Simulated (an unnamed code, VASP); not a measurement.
**AgCl in VASP and in the unnamed code**

Contents of INCAR:

```
SYSTEM = AgCl
PREC     = Accurate       ! precision mode
ENCUT    = 520            ! plane-wave cutoff, eV
EDIFF    = 1E-8           ! SCF threshold, eV
ISMEAR   = -1             ! smearing method
SIGMA    = 0.01           ! smearing width, eV
LREAL    = .False.        ! projectors in reciprocal space
LASPH    = .True.         ! aspherical terms in the spheres
NELM     = 80             ! most SCF steps
ALGO     = Normal         ! electronic algorithm
ISIF     = 2              ! what is computed and relaxed
LWAVE    = .False.        ! write WAVECAR
LCHARG   = .False.        ! write CHGCAR
GGA      = PS             ! functional
LEFG     = .True.       
NBANDS   = 16             ! bands
```

Contents of KPOINTS:

```
Automatic mesh
0
Gamma
  9 9 9
  0 0 0
```

File POSCAR:

```
AgCl
1.0
    3.3638722485      0.0000000000      0.0000000000
    0.0000000000      3.3638722485      0.0000000000
    0.0000000000      0.0000000000      3.3638722485
Ag Cl
1 1
Direct
    0.0000000000      0.0000000000      0.0000000000
    0.5000000000      0.5000000000      0.5000000000
```

Input for the unnamed code:

```yaml
crystal:
  lattice:
    - [3.3638722485, 0.0, 0.0]
    - [0.0, 3.3638722485, 0.0]
    - [0.0, 0.0, 3.3638722485]
  atoms:
    - { symbol: Ag, position: [0.0, 0.0, 0.0] }
    - { symbol: Cl, position: [0.5, 0.5, 0.5] }
kpoints:
  mp_grid: { grid: [9, 9, 9] }
scf:
  occupations: { method: fermi_dirac, width: 0.01 }
hamiltonian:
  xc: pbesol
  pseudopotentials: { kind: all_electron, datasets: crystal }
output:
  forces: true
  stress: true
  eigenvalues: true
  efg: { contact_densities: true }
```

Change from the starting cell: volume scaled by 0.94, crystal datasets.

Alike in both runs: task electric field gradients; functional PBEsol; k mesh 9 × 9 × 9; occupations fermi-dirac, width 0.01 eV; no spin polarisation.

```csv
,VASP,unnamed code
version,VASP 6.6.1,unnamed code
potentials or method,"VASP PAW PBE potentials, release 64 (Ag, Cl), cutoff 520 eV","all-electron PAW with datasets made for the crystal, scalar-relativistic"
```

The unnamed code gave:

```
gap on the k mesh at the Fermi level (eV) : 0.47
pressure (GPa)                            : -1.7
```

Problem. What did VASP give for the same quantities?

Solution. gap on the k mesh at the Fermi level (eV): 0.47; pressure (GPa): -1.9.

VASP's potentials were made for PBE, not for PBEsol. The unnamed code ran all-electron here, and VASP with PAW potentials.

Run times:

- unnamed code: 3.9 s of wall time on 1 thread of an Arm Neoverse V2, started by `dft run input.yaml --threads 1 --pin off --max-ram 3072MiB --backend cpu --events-out ev --progress --plain --runs-dir out`.

Each run was timed once on a host shared with other jobs, which can slow it. A time includes anything else that the run computed. The unnamed code was a development build.
